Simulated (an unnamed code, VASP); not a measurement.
# Cl in VASP and in the unnamed code

INCAR

```
SYSTEM = Cl
PREC     = Accurate       ! precision mode
ENCUT    = 520            ! plane-wave cutoff, eV
EDIFF    = 1E-6           ! SCF threshold, eV
ISMEAR   = -1             ! smearing method
SIGMA    = 0.1            ! smearing width, eV
LREAL    = .FALSE.        ! projectors in reciprocal space
LASPH    = .TRUE.         ! aspherical terms in the spheres
NELM     = 80             ! most SCF steps
ALGO     = Normal         ! electronic algorithm
ISIF     = 2              ! what is computed and relaxed
LWAVE    = .FALSE.        ! write WAVECAR
LCHARG   = .FALSE.        ! write CHGCAR
GGA      = PE             ! functional
NBANDS   = 14             ! bands
```

KPOINTS

```
Automatic mesh
0
G
  11 11 11
  0 0 0
```

POSCAR

```
Cl
1.0
    0.0000000000      2.8773662493      2.8773662493
    2.8773662493      0.0000000000      2.8773662493
    2.8773662493      2.8773662493      0.0000000000
Cl
2
Direct
   -0.1250000000     -0.1250000000     -0.1250000000
    0.1250000000      0.1250000000      0.1250000000
```

Input for the unnamed code:

```yaml
crystal:
  lattice:
    - [0.0, 2.8773662493, 2.8773662493]
    - [2.8773662493, 0.0, 2.8773662493]
    - [2.8773662493, 2.8773662493, 0.0]
  atoms:
    - { symbol: Cl, position: [-0.125, -0.125, -0.125] }
    - { symbol: Cl, position: [0.125, 0.125, 0.125] }
kpoints:
  mp_grid: { grid: [11, 11, 11] }
scf:
  occupations: { method: fermi_dirac, width: 0.1 }
hamiltonian:
  xc: pbe
  pseudopotentials: { kind: nc }
output:
  forces: true
  stress: true
  eigenvalues: true
```

Change from the starting cell: volume scaled by 0.7, norm-conserving files.

Alike in both runs: task single point; functional PBE; k mesh 11 × 11 × 11; occupations fermi-dirac, width 0.1 eV; no spin polarisation.

|  | VASP | unnamed code |
| --- | --- | --- |
| version | VASP 6.6.1 | unnamed code |
| potentials or method | VASP PAW PBE potentials, release 64 (Cl) | scalar-relativistic |
| plane-wave cutoff (eV) | 520 | 789 |
| valence electrons in the cell | 14 | 14 |

|  | VASP | unnamed code | unnamed code less VASP |
| --- | --- | --- | --- |
| pressure (GPa) | 14.0 | 14.1 | +0.13 |

The functional is the same, so the differences come from potentials, cutoffs and numerics.

Run times:

|  | VASP | unnamed code |
| --- | --- | --- |
| wall time | not given | 6.5 s |
| run on | 1 core | 1 thread |
| processor | Intel Xeon Platinum 8375C (Ice Lake) | Arm Neoverse V1 |
| launch command | `mpirun -np 1 vasp_std > vasp.out` | `dft run input.yaml --threads 1 --pin off --max-ram 2048MiB --backend cpu --events-out ev --progress --plain --runs-dir out` |

Each time is that of a single run on a shared host, so it is rough. A run may also have computed things that aren't shown. The unnamed code was a development build.
